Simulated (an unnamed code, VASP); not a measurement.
# One calculation of TaN, two programs

```
Ta N
1.0
     3.15189    0.00000    0.00000
    -1.57595    2.72962    0.00000
     0.00000    0.00000    6.10500
Ta N
2 2
Cartesian
  0.0000 1.8197 0.1865
  1.5759 0.9099 3.2390
  0.0000 1.8197 2.1639
  1.5759 0.9099 5.2164
```

Alike in both runs: functional PBE; k mesh 18 × 18 × 8; occupations gaussian, width 0.1 eV; no spin polarisation.

The unnamed code relaxed the structure, and its values are those at the end. VASP's run is a single point on that final structure, the one shown.

|  | VASP | unnamed code |
| --- | --- | --- |
| version | VASP 6.6.1 | unnamed code |
| potentials or method | VASP PAW PBE potentials, release 64 (Ta_sv_GW, N) | scalar-relativistic, plane waves, PAW |
| plane-wave cutoff (eV) | 700 | 420 |
| valence electrons in the cell | 36 | 36 |

The unnamed code gave:

```
gap on the k mesh at the Fermi level (eV) : none
pressure (GPa)                            : 0.0
rms of the force components (eV/Å)        : 0.002
```

Q: Which values does VASP return?

A: gap on the k mesh at the Fermi level (eV): none; pressure (GPa): -0.1; rms of the force components (eV/Å): 0.006.

A gap of «none» marks a metal or a gap that the smearing closes.

Spin-orbit coupling is off throughout.

Run times:

- unnamed code: 104 s of wall time on 1 thread of an Arm Neoverse V1, started by `dft run input.yaml --threads 1 --pin off --max-ram 2560MiB --backend cpu --events-out ev --progress --plain --runs-dir out`.

Each run was timed once on a host shared with other jobs, which can slow it. The unnamed code's time covers its whole relaxation, of 4 steps. The unnamed code was a development build.
